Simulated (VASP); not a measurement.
## NiO2: single point with LDA

Crystal: NiO2.

```
CELL_PARAMETERS angstrom
2.89406 0.00000 0.00000
-1.44703 2.50633 0.00000
0.00000 0.00000 3.83319
ATOMIC_POSITIONS crystal
Ni 0.00000 0.00000 0.50000
O 0.66667 0.33333 0.71862
O 0.33333 0.66667 0.28138
```

This cell differs from its parent crystal: c/a of the conventional cell at fixed volume 1.3245.

| Item | Value |
| --- | --- |
| Program | VASP 6.6.1 |
| Task | single point |
| Functional | LDA |
| Potentials or basis | VASP PAW LDA potentials, release 64 (Ni_sv_GW, O) |
| Cutoff | 700 eV |
| k mesh | 12 × 12 × 6 |
| Occupations | gaussian, width 0.05 eV |
| Spin | no spin polarisation |

```yaml
Pressure: -8.6 GPa
Largest_force: 0.404 eV/Å
Band_gap_on_the_k_mesh: 0.42 eV (least direct gap 0.79 eV)
```

Forces on the atoms (eV/Å):
```
Ni   0.000  0.000  0.000
O    0.000  0.000  0.404
O    0.000  0.000 -0.404
```

Stress tensor (GPa, compression positive):
```
-15.09   0.00   0.00
  0.00 -15.09   0.00
  0.00   0.00   4.43
```

Levels at points of the mesh, in eV from the valence-band top:
| k point | band 11 | band 12 | band 13 | band 14 | band 15 | band 16 | band 17 | band 18 | band 19 | band 20 |
| --- | --- | --- | --- | --- | --- | --- | --- | --- | --- | --- |
| (0.00, 0.00, 0.00) | -2.29 | -1.54 | -1.54 | -0.39 | -0.39 | 1.86 | 1.86 | 7.51 | 10.40 | 17.96 |
| (0.50, 0.00, 0.00) | -3.84 | -2.58 | -2.08 | -1.95 | -1.18 | 1.03 | 2.04 | 11.92 | 12.56 | 14.34 |
| (0.00, 0.00, 0.50) | -2.32 | -2.32 | -1.72 | -1.72 | -0.04 | 2.04 | 2.04 | 9.70 | 10.27 | 17.29 |
| (0.50, 0.00, 0.50) | -3.46 | -2.09 | -1.89 | -1.29 | -1.11 | 1.05 | 1.74 | 10.73 | 12.71 | 15.03 |

Run time: 2.4 min on 1 thread of Intel(R) Xeon(R) Platinum 8259CL CPU @ 2.50GHz (Skylake/Cascade Lake), with other jobs on the host, peak memory 0.24 GiB.

Caveat: the stress differs along the axes, from -15 to 4 GPa; the run has no spin polarisation. Spin polarisation is off, so any magnetic state and its effect on volume and gap are missing.
